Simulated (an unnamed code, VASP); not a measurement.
Two plane-wave programs on C

The input POSCAR:

```
C
1.0
    2.5221000000      0.0000000000      0.0000000000
   -1.2610500000      2.1842026709      0.0000000000
    0.0000000000      0.0000000000     12.3557000000
C
12
Direct
    0.0000000000      0.0000000000      0.1875000000
    0.0000000000      0.0000000000      0.6875000000
    0.0000000000      0.0000000000      0.3125000000
    0.0000000000      0.0000000000      0.8125000000
    0.3333333333      0.6666666667      0.5208300000
    0.6666666667      0.3333333333      0.0208300000
    0.3333333333      0.6666666667      0.9791700000
    0.6666666667      0.3333333333      0.4791700000
    0.3333333333      0.6666666667      0.6458300000
    0.6666666667      0.3333333333      0.1458300000
    0.3333333333      0.6666666667      0.8541700000
    0.6666666667      0.3333333333      0.3541700000
```

INCAR.step1

```
SYSTEM = C
PREC = Accurate ; ENCUT = 520
ISMEAR = 0 ; SIGMA = 0.02
LREAL = .False. ; LASPH = .True.
NELM = 100 ; NBANDS = 36
GGA = PE ; ALGO = Normal
EDIFF = 1E-4 ; LWAVE = .True.
LCHARG = .False.
```

INCAR.step2

```
SYSTEM = C
PREC = Accurate ; ENCUT = 520
EDIFF = 1E-7 ; ISMEAR = 0
SIGMA = 0.02 ; LREAL = .False.
LASPH = .True. ; NELM = 100
ALGO = Normal ; ISIF = 2
LWAVE = .False. ; LCHARG = .True.
METAGGA = R2SCAN ; LMIXTAU = .True.
LELF = .True. ; LVHAR = .True.
NBANDS = 36 ; ISTART = 1
```

KPOINTS

```
regular mesh
0
Gamma
  12 12 2
  0 0 0
```

Input for the unnamed code:

```yaml
crystal:
  lattice:
    - [2.5221, 0.0, 0.0]
    - [-1.26105, 2.1842026709, 0.0]
    - [0.0, 0.0, 12.3557]
  atoms:
    - { symbol: C, position: [0.0, 0.0, 0.1875] }
    - { symbol: C, position: [0.0, 0.0, 0.6875] }
    - { symbol: C, position: [0.0, 0.0, 0.3125] }
    - { symbol: C, position: [0.0, 0.0, 0.8125] }
    - { symbol: C, position: [0.3333333333, 0.6666666667, 0.52083] }
    - { symbol: C, position: [0.6666666667, 0.3333333333, 0.02083] }
    - { symbol: C, position: [0.3333333333, 0.6666666667, 0.97917] }
    - { symbol: C, position: [0.6666666667, 0.3333333333, 0.47917] }
    - { symbol: C, position: [0.3333333333, 0.6666666667, 0.64583] }
    - { symbol: C, position: [0.6666666667, 0.3333333333, 0.14583] }
    - { symbol: C, position: [0.3333333333, 0.6666666667, 0.85417] }
    - { symbol: C, position: [0.6666666667, 0.3333333333, 0.35417] }
basis:
  ecutwfc: 500
kpoints:
  mp_grid: { grid: [12, 12, 2] }
hamiltonian:
  xc: r2scan
scf:
  occupations: { method: gaussian, width: 0.02 }
output:
  forces: true
  stress: true
  eigenvalues: true
  populations: true
```

Alike in both runs: task single point; functional r2SCAN; k mesh 12 × 12 × 2; occupations gaussian, width 0.02 eV; no spin polarisation.

|  | VASP | unnamed code |
| --- | --- | --- |
| version | VASP 6.6.1 | unnamed code |
| potentials or method | VASP PAW PBE potentials, release 64 (C) | scalar-relativistic, plane waves, PAW |
| plane-wave cutoff (eV) | 520 | 500 |
| valence electrons in the cell | 48 | 48 |

The unnamed code gave:

```
gap on the k mesh at the Fermi level (eV)                     : 4.60
least direct gap on the mesh (eV)                             : 5.57
pressure (GPa)                                                : -2.1
traceless stress, the component that is largest in VASP (GPa) : 5.80
rms of the force components (eV/Å)                            : 0.161
```

Which values does VASP return?

gap on the k mesh at the Fermi level (eV): 4.57; least direct gap on the mesh (eV): 5.53; pressure (GPa): -1.0; traceless stress, the component that is largest in VASP (GPa): 5.82; rms of the force components (eV/Å): 0.161.

VASP's potentials were made for PBE, not for r2SCAN. Atom by atom the forces differ by 0.001 eV/Å (rms over components).

Cost of the runs:

|  | unnamed code | VASP |
| --- | --- | --- |
| wall time | 13 s | not given |
| run on | 2 threads | 1 core |
| processor | Intel Xeon at 2.5 GHz (Skylake/Cascade Lake) | Intel Xeon 6975P-C (Granite Rapids) |
| launch command | `dft run input.yaml --threads 2 --pin off --max-ram 5120MiB --backend cpu --events-out ev --progress --plain --runs-dir out` | `mpirun -np 1 vasp_std > vasp.out` |

Each time is that of a single run on a shared host, so it is rough. A run may also have computed things that aren't shown. The unnamed code was a development build. These times show the scale of the cost.
